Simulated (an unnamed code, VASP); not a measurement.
HfB12: VASP beside the unnamed code

The input INCAR:

```
  PREC = Accurate
  ENCUT = 500
  EDIFF = 1E-7
  ISMEAR = 0
  SIGMA = 0.1
  LREAL = False
  LASPH = True
  NELM = 120
  ALGO = Normal
  ISIF = 3
  LWAVE = False
  LCHARG = False
  GGA = PE
  IBRION = 2
  NSW = 90
  EDIFFG = -0.04
  GGA_COMPAT = False
  NELMIN = 4
```

Contents of KPOINTS:

```
regular mesh
0
Gamma
  6 6 6
```

The input POSCAR:

```
HfB12
1.0
   -3.6192531000      3.6192531000      2.1116146600
    3.6192531000     -3.6192531000      2.1116146600
    3.6192531000      3.6192531000     -2.1116146600
Hf B
1 12
Direct
    0.0000000000      0.0000000000      0.0000000000
    0.0000000000      0.5000000000      0.0000000000
    0.0000000000      0.0000000000      0.5000000000
    0.5000000000      0.5000000000      0.5000000000
    0.5000000000      0.0000000000      0.0000000000
    0.0000000000      0.6485956300      0.6485956300
    0.3514043700      0.0000000000      0.3514043700
    0.6485956300      0.0000000000      0.6485956300
    0.0000000000      0.3514043700      0.3514043700
    0.5000000000      0.7137846600      0.2137846600
    0.2862153400      0.5000000000      0.7862153400
    0.7137846600      0.5000000000      0.2137846600
    0.5000000000      0.2862153400      0.7862153400
```

Input for the unnamed code:

```yaml
crystal:
  lattice:
    - [-3.6192531, 3.6192531, 2.11161466]
    - [3.6192531, -3.6192531, 2.11161466]
    - [3.6192531, 3.6192531, -2.11161466]
  atoms:
    - { symbol: Hf, position: [0.0, 0.0, 0.0] }
    - { symbol: B, position: [0.0, 0.5, 0.0] }
    - { symbol: B, position: [0.0, 0.0, 0.5] }
    - { symbol: B, position: [0.5, 0.5, 0.5] }
    - { symbol: B, position: [0.5, 0.0, 0.0] }
    - { symbol: B, position: [0.0, 0.64859563, 0.64859563] }
    - { symbol: B, position: [0.35140437, 0.0, 0.35140437] }
    - { symbol: B, position: [0.64859563, 0.0, 0.64859563] }
    - { symbol: B, position: [0.0, 0.35140437, 0.35140437] }
    - { symbol: B, position: [0.5, 0.71378466, 0.21378466] }
    - { symbol: B, position: [0.28621534, 0.5, 0.78621534] }
    - { symbol: B, position: [0.71378466, 0.5, 0.21378466] }
    - { symbol: B, position: [0.5, 0.28621534, 0.78621534] }
basis:
  ecutwfc: 420
kpoints:
  mp_grid: { grid: [6, 6, 6] }
hamiltonian:
  xc: pbe
scf:
  occupations: { method: gaussian, width: 0.1 }
  lower_state_search: "off"
output:
  forces: true
  stress: true
  eigenvalues: true
relax:
  adjacent_minimum: "off"
  f_tol: 0.04
  max_steps: 70
  cell: { stress_tol: 0.4 }
```

Change from the starting cell: species swapped into the ScZn12 type (I4/mmm, No. 139).

Alike in both runs: task relaxation of cell and atoms; functional PBE; k mesh 6 × 6 × 6; occupations gaussian, width 0.1 eV; no spin polarisation.

|  | VASP | unnamed code |
| --- | --- | --- |
| version | VASP 6.6.1 | unnamed code |
| potentials or method | VASP PAW PBE potentials, release 64 (Hf_pv, B), cutoff 500 eV | scalar-relativistic, plane waves, PAW |
| valence electrons in the cell | 46 | 62 |

The unnamed code gave:

| Property | Result |
| --- | --- |
| gap on the k mesh at the Fermi level, each at its own relaxed structure (eV) | none |
| relaxed volume (Å³/atom) | 7.49 |
| relaxed cell length with the largest relative difference (Å) | 5.035 |

Task: Estimate VASP's values.

Result: gap on the k mesh at the Fermi level, each at its own relaxed structure (eV): none; relaxed volume (Å³/atom): 7.48; relaxed cell length with the largest relative difference (Å): 5.035.

A gap of «none» marks a metal or a gap that the smearing closes. VASP's potentials hold 46 valence electrons a cell and the unnamed code's 62, so a difference there can come from the potentials and not from the codes.

Neither program's run includes spin-orbit coupling.

Run times:

- unnamed code: 143 s of wall time on 1 thread of an Intel Xeon at 2.7 GHz, started by `dft run input.yaml --threads 1 --pin off --max-ram 2560MiB --backend cpu --events-out ev --progress --plain --runs-dir out`.

Each time is that of a single run on a host shared with other jobs, which can slow it. The unnamed code's time covers its whole relaxation, of 14 steps. The unnamed code was a development build.
